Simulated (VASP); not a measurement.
Runs of VASP 6.6.1 on ZrAs. The structure is that of space group P-6m2 (No. 187), or close to it. The cells are those of the table. 

```tsv
task	level	cell	k mesh	cutoff (eV)	smearing	gap on the mesh (eV)	pressure (GPa)
single point	r2SCAN	a = 3.691, b = 3.691, c = 3.521 Å, angles 90.0, 90.0, 120.0°, 2 atoms	10 × 10 × 10	550	gaussian 0.05 eV	none	-0.2
single point	r2SCAN	a = 3.688, b = 3.688, c = 3.518 Å, angles 90.0, 90.0, 120.0°, 2 atoms	10 × 10 × 10	550	gaussian 0.05 eV	none	0.1
single point	r2SCAN	a = 3.688, b = 3.688, c = 3.518 Å, angles 90.0, 90.0, 120.0°, 2 atoms	10 × 10 × 10	550	gaussian 0.001 eV	none	0.1
single point	r2SCAN	a = 3.718, b = 3.718, c = 3.530 Å, angles 90.0, 90.0, 120.0°, 2 atoms	10 × 10 × 10	550	gaussian 0.05 eV	none	(a)
single point	PBE	a = 3.675, b = 3.675, c = 3.553 Å, angles 90.0, 90.0, 120.0°, 2 atoms	6 × 6 × 6	500	gaussian 0.05 eV	none	0.1
relaxation of cell and atoms	PBE	relaxed from a = 3.638, b = 3.638, c = 3.550 Å, angles 90.0, 90.0, 120.0°, 2 atoms	6 × 6 × 6	500	gaussian 0.05 eV	none	0.0
single point	r2SCAN	a = 3.688, b = 3.688, c = 3.518 Å, angles 90.0, 90.0, 120.0°, 2 atoms	10 × 10 × 10	550	methfessel-paxton 0.01 eV	none	0.1
```

Alike in all rows: potentials or basis VASP PAW PBE potentials, release 64 (Zr_sv, As); no spin polarisation.

Problem. Estimate the missing entries.

Solution. (a) -2.2.

Caveats: an odd number of electrons without spin polarisation forces a metal; a magnetic or distorted state may lie lower; the PAW data sets were made with another functional, which shifts forces and pressure a little (at least some runs).

A k mesh can miss the band edges, and the runs leave out spin-orbit coupling on As, Zr.

A gap of «none» marks levels without a gap at the run's occupations.

Wall-clock times with 2 atoms in the input: PBE single point, 7 s; PBE cell relaxation, 46 s; r2SCAN single point (5 runs), 94 s to 3.8 min each. They ran on one MPI rank of Intel Xeon (Emerald Rapids) or Intel Xeon 8481C. Launch command: `mpirun -np 1 vasp_std > vasp.out`. Each time covers all that its run computed. The hosts were shared with other jobs.
